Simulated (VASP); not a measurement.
Set up this calculation in VASP 6.6.1, as the native input.

```
Task                   : single point
Functional             : r2SCAN
Dispersion             : rVV10
Potentials or basis    : VASP PAW PBE potentials, release 64 (Ru_pv, Al)
Cutoff                 : 550 eV
k mesh                 : 14 × 14 × 14
Occupations            : gaussian, width 0.1 eV
Spin                   : no spin polarisation
Dipole correction      : no
Further INCAR settings : ALGO = Normal; EDIFF = 1e-06; NBANDS = 16
```

The system is AlRu.

```
Ru Al
1.0
     2.97645    0.00000    0.00000
     0.00000    2.97645    0.00000
     0.00000    0.00000    2.97645
Ru Al
1 1
Direct
  0.00000 0.00000 0.00000
  0.50000 0.50000 0.50000
```

These files were run (other wordings do the same):

POSCAR

```
AlRu
1.0
    2.9764523392      0.0000000000      0.0000000000
    0.0000000000      2.9764523392      0.0000000000
    0.0000000000      0.0000000000      2.9764523392
Ru Al
1 1
Direct
    0.0000000000      0.0000000000      0.0000000000
    0.5000000000      0.5000000000      0.5000000000
```

INCAR.step1

```
SYSTEM = AlRu
ALGO     = Normal         ! electronic algorithm
EDIFF    = 1E-5           ! SCF threshold, eV
ENCUT    = 550            ! plane-wave cutoff, eV
GGA      = PE             ! functional
GGA_COMPAT= .FALSE.      
ISMEAR   = 0              ! smearing method
LASPH    = .TRUE.         ! aspherical terms in the spheres
LCHARG   = .FALSE.        ! write CHGCAR
LREAL    = .FALSE.        ! projectors in reciprocal space
LWAVE    = .TRUE.         ! write WAVECAR
NBANDS   = 16             ! bands
NELM     = 120            ! most SCF steps
PREC     = Accurate       ! precision mode
SIGMA    = 0.1            ! smearing width, eV
```

INCAR.step2

```
SYSTEM = AlRu
ALGO     = Normal         ! electronic algorithm
BPARAM   = 11.95        
CPARAM   = 0.0093       
EDIFF    = 1E-6           ! SCF threshold, eV
ENCUT    = 550            ! plane-wave cutoff, eV
GGA_COMPAT= .FALSE.      
ISIF     = 2              ! what is computed and relaxed
ISMEAR   = 0              ! smearing method
ISTART   = 1            
IVDW_NL  = 2            
LASPH    = .TRUE.         ! aspherical terms in the spheres
LCHARG   = .TRUE.         ! write CHGCAR
LELF     = .TRUE.         ! ELF
LMIXTAU  = .TRUE.       
LREAL    = .FALSE.        ! projectors in reciprocal space
LUSE_VDW = .TRUE.       
LVHAR    = .TRUE.       
LWAVE    = .FALSE.        ! write WAVECAR
METAGGA  = R2SCAN         ! meta-GGA
NBANDS   = 16             ! bands
NELM     = 120            ! most SCF steps
PREC     = Accurate       ! precision mode
SIGMA    = 0.1            ! smearing width, eV
```

KPOINTS

```
k-points
0
G
  14 14 14
  0 0 0
```

Potentials or basis: VASP PAW PBE potentials, release 64 (Ru_pv, Al).

Command:

```bash
$ cat potpaw_PBE.64/Ru_pv/POTCAR potpaw_PBE.64/Al/POTCAR > POTCAR
$ cp INCAR.step1 INCAR
$ mpirun -np 1 vasp_std > vasp.out
$ cp INCAR.step2 INCAR
$ mpirun -np 1 vasp_std > vasp.out
```

It gave:

```yaml
Pressure: 0.4 GPa
Band_gap_on_the_k_mesh: zero (an odd number of electrons rules out a gap without spin polarisation)
```

Caveat: the PAW data sets were made with another functional, which shifts forces and pressure a little.

It took 76 s on 1 thread of Intel(R) Xeon(R) Processor (Emerald Rapids) (shared host), peak memory 0.25 GiB.
